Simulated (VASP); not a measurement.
Input of a VASP 6.6.1 run:

The input INCAR:

```
PREC = Accurate
ENCUT = 600
EDIFF = 1E-8
ISMEAR = 0
SIGMA = 0.01
LREAL = F
LASPH = T
NELM = 120
ALGO = Normal
ISIF = 2
LWAVE = F
LCHARG = F
GGA = PS
NBANDS = 23
IBRION = 8
NSW = 1
LEPSILON = T
GGA_COMPAT = F
```

KPOINTS

```
regular mesh
0
Gamma
  6 6 6
```

POSCAR

```
MgO2
1.0
   -1.9872230000      1.9872230000      2.3460430000
    1.9872230000     -1.9872230000      2.3460430000
    1.9872230000      1.9872230000     -2.3460430000
Mg O
2 4
Direct
    0.2500000000      0.2500000000      0.0000000000
    0.7500000000      0.7500000000      0.0000000000
    0.6237040000      0.1237040000      0.7474070000
    0.3762960000      0.8762960000      0.2525930000
    0.1237040000      0.3762960000      0.5000000000
    0.8762960000      0.6237040000      0.5000000000
```

Potentials or basis: VASP PAW PBE potentials, release 64 (Mg, O).

Launch:

```console
$ cat potpaw_PBE.64/Mg/POTCAR potpaw_PBE.64/O/POTCAR > POTCAR
$ mpirun -np 1 vasp_std > vasp.out
```

(1) Predict the electronic dielectric tensor (diagonal).

(2) What does it give for the Born charges (mean of the diagonal)?

(3) What does it give for the highest phonon frequency at Γ, LO-TO splitting left out?

Results:

(1) 3.54, 3.54, 2.75.

(2) Mg +1.99; O -1.00 e.

(3) 1218 cm⁻¹.

Caveat: the cell stands under pressure or tension, which shifts response properties.

The PBEsol phonon run behind this took 16 min (wall time) on one MPI rank of virtual AMD Turin. The host was shared with other jobs, which can slow a run.
